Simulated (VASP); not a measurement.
Wanted: the native input for a VASP 6.6.1 run.

| Property | Result |
| --- | --- |
| Task | single point |
| Functional | PBE |
| Dispersion | D3(BJ) |
| Potentials or basis | VASP PAW PBE potentials, release 64 (Sn_d, O) |
| Cutoff | 520 eV |
| k mesh | 7 × 7 × 1 |
| Occupations | gaussian, width 0.05 eV |
| Spin | no spin polarisation |
| Dipole correction | yes |
| Further INCAR settings | ALGO = Normal; EDIFF = 1e-06; NBANDS = 50; NELMDL = -8 |

The structure of SnO lies in POSCAR:

```
SnO
1.0
    3.8201713480      0.0000000000      0.0000000000
    0.0000000000      3.8201713480      0.0000000000
    0.0000000000      0.0000000000     22.2260704682
Sn O
4 4
Direct
    0.5000000000      0.0000000000      0.2024649389
    0.0000000000      0.5000000000      0.3087283122
    0.0000000000      0.6666666667      0.5047654671
    0.5000000000      0.1666666667      0.6110266110
    0.0000000000      0.0000000000      0.2555975018
    0.5000000000      0.5000000000      0.2555982959
    0.5000000000      0.6666666667      0.5578977561
    0.0000000000      0.1666666667      0.5578985469
```

This cell differs from its parent crystal: layers slid over each other, then relaxed in part.

The input as run:

INCAR

```
ALGO     = Normal         # electronic algorithm
DIPOL    = 0.5 0.5 0.407
EDIFF    = 1E-6           # SCF threshold, eV
ENCUT    = 520            # plane-wave cutoff, eV
GGA      = PE             # functional
GGA_COMPAT= F            
IDIPOL   = 3            
ISIF     = 2              # what is computed and relaxed
ISMEAR   = 0              # smearing method
IVDW     = 12             # dispersion correction
LASPH    = T              # aspherical terms in the spheres
LCHARG   = T              # write CHGCAR
LDIPOL   = T            
LELF     = T              # ELF
LREAL    = F              # projectors in reciprocal space
LVACPOTAV= T            
LVHAR    = T            
LWAVE    = F              # write WAVECAR
NBANDS   = 50             # bands
NELM     = 120            # most SCF steps
NELMDL   = -8           
PREC     = Accurate       # precision mode
SIGMA    = 0.05           # smearing width, eV
```

KPOINTS

```
k-points
0
Gamma
  7 7 1
```

Potentials or basis: VASP PAW PBE potentials, release 64 (Sn_d, O).

Run with:

```bash
$ cat potpaw_PBE.64/Sn_d/POTCAR potpaw_PBE.64/O/POTCAR > POTCAR
$ mpirun -np 1 vasp_std > vasp.out
```

Results of the run:

```json
{
 "Largest force": "0.098 eV/Å",
 "Band gap on the k mesh": "2.54 eV (least direct gap 2.58 eV)",
 "Dispersion energy per atom": "-0.153 eV"
}
```

Caveat: the cell differs from its parent crystal (layers slid over each other, then relaxed in part); spin-orbit coupling is left out, which moves the levels of the heavy elements.

It took 10 min on 1 thread of AMD EPYC 9755 128-Core Processor, with other jobs on the host, peak memory 0.41 GiB.
